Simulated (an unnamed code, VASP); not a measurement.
ZnSn in VASP and in the unnamed code

```
Sn Zn
1.0
     3.36595    0.00000    0.00000
     0.00000    3.36595    0.00000
     0.00000    0.00000    3.36595
Sn Zn
1 1
Cartesian
  0.0000 0.0000 0.0000
  1.6830 1.6830 1.6830
```

Alike in both runs: task single point; functional PBEsol; k mesh 5 × 5 × 5; no spin polarisation.

|  | VASP | unnamed code |
| --- | --- | --- |
| version | VASP 6.6.1 | unnamed code |
| potentials or method | VASP PAW PBE potentials, release 64 (Sn_d, Zn), cutoff 500 eV | PAW plane waves |
| occupations | fermi-dirac, width 0.1 eV | fermi-dirac |
| valence electrons in the cell | 26 | 26 |

```tsv
	VASP	unnamed code	unnamed code less VASP
gap on the k mesh at the Fermi level (eV)	none	none	-
pressure (GPa)	6.3	6.1	-0.18
```

VASP's potentials were made for PBE, not for PBEsol. A gap of «none» marks a metal or a gap that the smearing closes.

The k mesh is coarse, so the values compare programs but aren't converged.
